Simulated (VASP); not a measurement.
Here is a VASP 6.6.1 calculation.

The input POSCAR:

```
Al3Cu
1.0
    3.8891206689      0.0000000000      0.0000000000
    0.0000000000      3.8891206689      0.0000000000
    0.0000000000      0.0000000000      3.8891206689
Al Cu
3 1
Direct
    0.0000000000      0.5000000000      0.5000000000
    0.5000000000      0.0000000000      0.5000000000
    0.5000000000      0.5000000000      0.0000000000
    0.0000000000      0.0000000000      0.0171504064
```

The input INCAR.step1:

```
SYSTEM = Al3Cu
  PREC = Accurate
  ENCUT = 520
  ISMEAR = 0
  SIGMA = 0.15
  LREAL = .FALSE.
  LASPH = .TRUE.
  NELM = 100
  NBANDS = 18
  GGA = PE
  ALGO = Normal
  EDIFF = 1E-4
  LWAVE = .TRUE.
  LCHARG = .FALSE.
```

File INCAR.step2:

```
SYSTEM = Al3Cu
  PREC = Accurate
  ENCUT = 520
  EDIFF = 1E-6
  ISMEAR = 0
  SIGMA = 0.15
  LREAL = .FALSE.
  LASPH = .TRUE.
  NELM = 100
  ALGO = Normal
  ISIF = 2
  LWAVE = .FALSE.
  LCHARG = .TRUE.
  METAGGA = R2SCAN
  LMIXTAU = .TRUE.
  LELF = .TRUE.
  LVHAR = .TRUE.
  NBANDS = 18
  ISTART = 1
```

The input KPOINTS:

```
regular mesh
0
G
  12 12 12
  0 0 0
```

Potentials or basis: VASP PAW PBE potentials, release 64 (Al, Cu).

The run is started by

```console
$ cat potpaw_PBE.64/Al/POTCAR potpaw_PBE.64/Cu/POTCAR > POTCAR
$ cp INCAR.step1 INCAR
$ mpirun -np 1 vasp_std > vasp.out
$ cp INCAR.step2 INCAR
$ mpirun -np 1 vasp_std > vasp.out
```

Problem. What does it give for the pressure?

Solution. -0.1 GPa.

Problem. Predict the band gap on the k mesh.

Solution. Zero (bands 10 and 11 overlap by 4.18 eV).

Problem. What does it give for the largest force?

Solution. 0.144 eV/Å.

Forces in eV/Å, atoms in the order of the input:
```
Al   0.000  0.000  0.079
Al   0.000  0.000  0.079
Al   0.000  0.000 -0.014
Cu   0.000  0.000 -0.144
```

Caveat: the cell differs from its parent crystal (atom 4 (Cu) moved +0.067 Å along Cartesian [0 0 1]); the PAW data sets were made with another functional, which shifts forces and pressure a little.

The r2SCAN single point behind this (4 atoms in its input) took 9.3 min of wall time on one MPI rank of Intel Xeon Platinum 8488C (Sapphire Rapids). The host was shared, so the time is rough.
